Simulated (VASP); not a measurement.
# GeRu2O2 (I4/mmm) in VASP: single point with PBE

Aim: the single point of GeRu2O2 with PBE.

Program: VASP 6.6.1. These are calculated values, not measurements. Logs are shortened: lines on timing, memory, paths and dates and some standing lists are left out, and cuts for length are marked.

**1. The cell of the first run**

The structure is tetragonal, space group I4/mmm (No. 139). The conventional cell has a = 3.328 Å, b = 3.328 Å, c = 10.550 Å, α = 90.00°, β = 90.00°, γ = 90.00°. Ru (site symmetry 4mm) has 4 O at 1.92 Å within 2.5 Å. Within 2.5 Å of O (site symmetry -4m2) lie 4 Ru at 1.92 Å and 4 O at 2.35 Å. Within 3.8 Å of Ge (site symmetry 4/mmm) lie 10 Ru at 2.89 to 3.60 Å and 8 O at 3.12 Å and 4 Ge at 3.33 Å.

**2. Single point, PBE**

Contents of INCAR:

```
SYSTEM = GeRu2O2
PREC = Accurate ; ENCUT = 520
EDIFF = 1E-6 ; ISMEAR = -1
SIGMA = 0.0135 ; LREAL = .FALSE.
LASPH = .TRUE. ; NELM = 60
ALGO = Normal ; ISIF = 2
LWAVE = .FALSE. ; LCHARG = .FALSE.
GGA = PE ; NBANDS = 35
```

Contents of KPOINTS:

```
regular mesh
0
G
  11 11 11
  0 0 0
```

Contents of POSCAR:

```
GeRu2O2
1.0
    0.0000000000      3.3280610000      0.0000000000
    3.3280610000      0.0000000000      0.0000000000
    1.6640300000      1.6640300000     -5.2749130000
Ru O Ge
2 2 1
Direct
    0.3409400000      0.3409400000      0.3181200000
    0.6590600000      0.6590600000      0.6818800000
    0.2500000000      0.7500000000      0.5000000000
    0.7500000000      0.2500000000      0.5000000000
    0.0000000000      0.0000000000      0.0000000000
```

Potentials or basis: VASP PAW PBE potentials, release 64 (Ru_pv, O, Ge_d).

The run is started by

```sh
$ cat potpaw_PBE.64/Ru_pv/POTCAR potpaw_PBE.64/O/POTCAR potpaw_PBE.64/Ge_d/POTCAR > POTCAR
$ mpirun -np 1 vasp_std > vasp.out
```

OUTCAR:

```text
SYSTEM = GeRu2O2
   PREC = Accurate
   ENCUT = 520
   EDIFF = 1E-6
   ISMEAR = -1
   LREAL = .FALSE.
   LASPH = .TRUE.
   NELM = 60
   ISIF = 2
   GGA = PE

 ion  position               nearest neighbor table
   1  0.341  0.341  0.318-   3 1.92   4 1.92   3 1.92   4 1.92   5 2.89   5 2.89   5 2.89   5 2.89
                             2 3.04   2 3.04   2 3.04   2 3.04   2 3.36
   2  0.659  0.659  0.682-   3 1.92   4 1.92   3 1.92   4 1.92   5 2.89   5 2.89   5 2.89   5 2.89
                             1 3.04   1 3.04   1 3.04   1 3.04   1 3.36
   3  0.250  0.750  0.500-   1 1.92   2 1.92   1 1.92   2 1.92
   4  0.750  0.250  0.500-   1 1.92   2 1.92   1 1.92   2 1.92
   5  0.000  0.000  0.000-   1 2.89   2 2.89   2 2.89   2 2.89   1 2.89   1 2.89   2 2.89   1 2.89

  LATTYP: Found a body centered tetragonal cell.
 ALAT       =     3.3280610000
 C/A-ratio  =     3.1699617285

  Lattice vectors:

 A1 = (  -1.6640300000,   1.6640310000,   5.2749130000)
 A2 = (   1.6640310000,  -1.6640300000,   5.2749130000)
 A3 = (   1.6640300000,   1.6640300000,  -5.2749130000)

Analysis of symmetry for initial positions (statically):
=====================================================================
 Subroutine PRICEL returns:
 Original cell was already a primitive cell.

 Routine SETGRP: Setting up the symmetry group for a
 body centered tetragonal supercell.

 Subroutine GETGRP returns: Found 16 space group operations
 (whereof 16 operations were pure point group operations)
 out of a pool of 16 trial point group operations.

The static configuration has the point symmetry D_4h.

Analysis of symmetry for dynamics (positions and initial velocities):
=====================================================================
 Subroutine PRICEL returns:
 Original cell was already a primitive cell.

 Routine SETGRP: Setting up the symmetry group for a
 body centered tetragonal supercell.

 Subroutine GETGRP returns: Found 16 space group operations
 (whereof 16 operations were pure point group operations)
 out of a pool of 16 trial point group operations.

The dynamic configuration has the point symmetry D_4h.

 Subroutine INISYM returns: Found 16 space group operations
 (whereof 16 operations are pure point group operations),
 and found     1 'primitive' translations

----------------------------------------------------------------------------------------

                                     Primitive cell

  volume of cell :      58.4249

  direct lattice vectors                    reciprocal lattice vectors
     0.000000000  3.328061000  0.000000000     0.000000000  0.300475262  0.094788265
     3.328061000  0.000000000  0.000000000     0.300475262  0.000000000  0.094788265
     1.664030000  1.664030000 -5.274913000     0.000000000  0.000000000 -0.189576586

  length of vectors
     3.328061000  3.328061000  5.776045259     0.315071735  0.315071735  0.189576586

  position of ions in fractional coordinates (direct lattice)
     0.340940000  0.340940000  0.318120000
     0.659060000  0.659060000  0.681880000
     0.250000000  0.750000000  0.500000000
     0.750000000  0.250000000  0.500000000
     0.000000000  0.000000000  0.000000000

  ion indices of the primitive-cell ions
   primitive index   ion index
                 1           1
                 2           2
                 3           3
                 4           4
                 5           5

----------------------------------------------------------------------------------------

 KPOINTS: regular mesh

Automatic generation of k-mesh.
 Grid dimensions read from file:
 generate k-points for:   11   11   11

 Generating k-lattice:

  Cartesian coordinates                     Fractional coordinates (reciprocal lattice)
     0.000000000  0.027315933  0.008617115     0.090909091  0.000000000 -0.000000000
     0.027315933  0.000000000  0.008617115     0.000000000  0.090909091 -0.000000000
     0.000000000  0.000000000 -0.017234235     0.000000000  0.000000000  0.090909091

  Length of vectors
     0.028642885  0.028642885  0.017234235

  Shift w.r.t. Gamma in fractional coordinates (k-lattice)
     0.000000000  0.000000000  0.000000000

 Subroutine IBZKPT returns following result:
 ===========================================

 Found    126 irreducible k-points:

 Following reciprocal coordinates:
            Coordinates               Weight
  0.000000  0.000000  0.000000      1.000000
  0.090909  0.000000 -0.000000      8.000000
  0.181818  0.000000 -0.000000      8.000000
  0.272727  0.000000  0.000000      8.000000
  0.363636  0.000000 -0.000000      8.000000
  0.454545  0.000000 -0.000000      8.000000
[... 16 lines left out ...]
 -0.272727  0.181818 -0.000000     16.000000
 -0.181818  0.181818  0.000000      4.000000
 [... further k-points ...]
   k-points           NKPTS =    126   k-points in BZ     NKDIM =    126   number of bands    NBANDS=     35
   number of dos      NEDOS =    301   number of ions     NIONS =      5
   total plane-waves  NPLWV =  37632
   dimension x,y,z NGX =    28 NGY =   28 NGZ =   48
   dimension x,y,z NGXF=    56 NGYF=   56 NGZF=   96
   ions per type =               2   2   1
   NGX,Y,Z   is equivalent  to a cutoff of  13.99, 13.99, 13.82 a.u.
   NGXF,Y,Z  is equivalent  to a cutoff of  27.97, 27.97, 27.63 a.u.
 SYSTEM =  GeRu2O2
   PREC   = accura    normal or accurate (medium, high low for compatibility)
   ISTART =      0    job   : 0-new  1-cont  2-samecut
   ICHARG =      2    charge: 1-file 2-atom 10-const
   ISPIN  =      1    spin polarized calculation?
   LNONCOLLINEAR =      F non collinear calculations
   LSORBIT =      F    spin-orbit coupling
   LASPH  =      T    aspherical Exc in radial PAW
   ENCUT  =  520.0 eV  38.22 Ry    6.18 a.u.   6.19  6.19 10.74*2*pi/ulx,y,z
   NELM   =     60;   NELMIN=  2; NELMDL= -5     # of ELM steps
   EDIFF  = 0.1E-05   stopping-criterion for ELM
   LREAL  =      F    real-space projection
   EDIFFG = 0.1E-04   stopping-criterion for IOM
   NSW    =      0    number of steps for IOM
   IBRION =     -1    ionic relax: 0-MD 1-quasi-New 2-CG
   NFREE  =      0    steps in history (QN), initial steepest desc. (CG)
   ISIF   =      2    stress and relaxation
   ISYM   =      2    0-nonsym 1-usesym 2-fastsym
   POTIM  = 0.5000    time-step for ionic-motion
   TEBEG  =    0.0;   TEEND  =   0.0 temperature during run
   PSTRESS=    0.0 pullay stress
   NELECT =      54.0000    total number of electrons
   NUPDOWN=      -1.0000    fix difference up-down
   EMIN   =  10.00;   EMAX   =-10.00  energy-range for DOS
   EFERMI =   0.00;   METHOD = LEGACY
   ISMEAR =    -1;   SIGMA  =   0.01  broadening in eV -4-tet -1-fermi 0-gaus
   EFERMI_NEDOS =   21; number of points for ismear=-14 and -15
   IALGO  =     38    algorithm
   IMIX   =      4    mixing-type and parameters
     AMIX     =   0.40;   BMIX     =  1.00
     AMIX_MAG =   1.60;   BMIX_MAG =  1.00
  volume/ion in A,a.u.               =      11.68        78.85
  Fermi-wavevector in a.u.,A,eV,Ry     =   1.594680  3.013508 34.599661  2.543003
  Thomas-Fermi vector in A             =   2.692716
   LORBIT       =      0    0 simple, 1 ext, 2 COOP (PROOUT), +10 PAW based schemes
   GGA     = PE    functional components
   LHFCALC =     F    Hartree Fock is set to
   AEXX    =    0.0000 exact exchange contribution
   IVDW    =     0    specifies the selected vdW correction
   LEPSILON=     F    determine dielectric tensor
   LRPA    =     F    only Hartree local field effects (RPA)
 non-spin polarized calculation
  energy-cutoff  :      520.00
  volume of cell :       58.42
 maximum number of plane-waves:      1592
 NGX is ok and might be reduce to    28

 number of electron      53.9999999 magnetization

 Free energy of the ion-electron system (eV)
  ---------------------------------------------------
  ext. energy  EPLUGINS =         0.00000000
  ---------------------------------------------------
  free energy    TOTEN  =       -30.88141607 eV

  energy without entropy =      -30.87839851  energy(sigma->0) =      -30.87990729

 E-fermi :  10.3148     XC(G=0): -12.8576

 val. band max:       10.3127145962   @ k =  -0.3636   0.2727   0.0909
 cond. band min:      10.3241131480   @ k =   0.1818   0.1818   0.0909
 fundamental gap:      0.0113985517
 Fermi energy:        10.3148407209

 k-point     1 :       0.0000    0.0000    0.0000
  band No.  band energies     occupation
      1     -33.5614      2.00000
      2     -33.5614      2.00000
      3     -33.4508      2.00000
      4     -33.4508      2.00000
      5     -33.4108      2.00000
      6     -33.1688      2.00000
[... 27 lines left out ...]
     34      16.5323      0.00000
     35      17.0879      0.00000

 k-point     2 :       0.0909    0.0000   -0.0000
  band No.  band energies     occupation
      1     -33.5696      2.00000
      2     -33.5587      2.00000
      3     -33.4802      2.00000
      4     -33.4525      2.00000
      5     -33.3867      2.00000
      6     -33.1710      2.00000
[... 27 lines left out ...]
     34      16.7996      0.00000
     35      17.7323      0.00000

 k-point     3 :       0.1818    0.0000   -0.0000
  band No.  band energies     occupation
      1     -33.5913      2.00000
      2     -33.5508      2.00000
      3     -33.5274      2.00000
      4     -33.4577      2.00000
      5     -33.3530      2.00000
      6     -33.1777      2.00000
[... 27 lines left out ...]
     34      17.3547      0.00000
     35      18.2837      0.00000
[... 723 lines left out ...]
 k-point    23 :      -0.2727    0.1818   -0.0000
  band No.  band energies     occupation
      1     -33.6324      2.00000
      2     -33.6055      2.00000
      3     -33.5428      2.00000
      4     -33.4735      2.00000
      5     -33.3139      2.00000
      6     -33.1936      2.00000
[... 27 lines left out ...]
     34      17.9431      0.00000
     35      18.1493      0.00000

 k-point    24 :      -0.1818    0.1818    0.0000
  band No.  band energies     occupation
      1     -33.6082      2.00000
      2     -33.5680      2.00000
      3     -33.5521      2.00000
      4     -33.4656      2.00000
      5     -33.3338      2.00000
      6     -33.1833      2.00000
[... 27 lines left out ...]
     34      17.4812      0.00000
     35      19.0796      0.00000

 [... further k-points ...]

------------------------ aborting loop because EDIFF is reached ----------------------------------------

  FORCE on cell =-STRESS in cart. coord.  units (eV):
  Direction    XX          YY          ZZ          XY          YZ          ZX
  --------------------------------------------------------------------------------------
  -------------------------------------------------------------------------------------
  Total       15.1848951     15.1848951     14.7525626      0.0000000      0.0000014      0.0000014
  in kB      416.4132323    416.4132323    404.5574405      0.0000000      0.0000383      0.0000383
  external PRESSURE =     412.4613017 kB  Pullay stress =       0.0000000 kB

 VOLUME and BASIS-vectors are now :
 -----------------------------------------------------------------------------
  energy-cutoff  :      520.00
  volume of cell :       58.42
      direct lattice vectors                 reciprocal lattice vectors
     0.000000000  3.328061000  0.000000000     0.000000000  0.300475262  0.094788265
     3.328061000  0.000000000  0.000000000     0.300475262  0.000000000  0.094788265
     1.664030000  1.664030000 -5.274913000     0.000000000  0.000000000 -0.189576586

 POSITION                                       TOTAL-FORCE (eV/Angst)
 -----------------------------------------------------------------------------------
      1.66403      1.66403     -1.67806         0.000001      0.000001      5.721761
      3.32806      3.32806     -3.59686        -0.000001     -0.000001     -5.721761
      3.32806      1.66403     -2.63746         0.000000      0.000000      0.000000
      1.66403      3.32806     -2.63746        -0.000000     -0.000000      0.000000
      0.00000      0.00000      0.00000        -0.000000     -0.000000      0.000000
 -----------------------------------------------------------------------------------
    total drift:                                0.000000      0.000000     -0.000000

  FREE ENERGIE OF THE ION-ELECTRON SYSTEM (eV)
  ---------------------------------------------------
  free  energy   TOTEN  =       -30.8814160726 eV

  energy  without entropy=      -30.8783985124  energy(sigma->0) =      -30.87990729
```

It took 2.7 min on 1 thread of Intel Xeon 8481C, shared host; peak memory 0.36 GiB.

Results:

| Property | Result |
| --- | --- |
| Free energy | -30.8814 eV |
| Pressure | 41.2 GPa |
| Largest force | 5.722 eV/Å |
| Band gap on the k mesh | zero (bands 27 and 28 overlap by 0.86 eV) |

Forces on the atoms (eV/Å):
```
Ru   0.000  0.000  5.722
Ru   0.000  0.000 -5.722
O    0.000  0.000  0.000
O    0.000  0.000  0.000
Ge   0.000  0.000  0.000
```

Stress tensor (GPa, compression positive):
```
41.64  0.00  0.00
 0.00 41.64  0.00
 0.00  0.00 40.46
```

Caveat: the cell stands under pressure; forces of over 1 eV/Å act on the atoms, so gaps and moduli don't describe the material at rest.
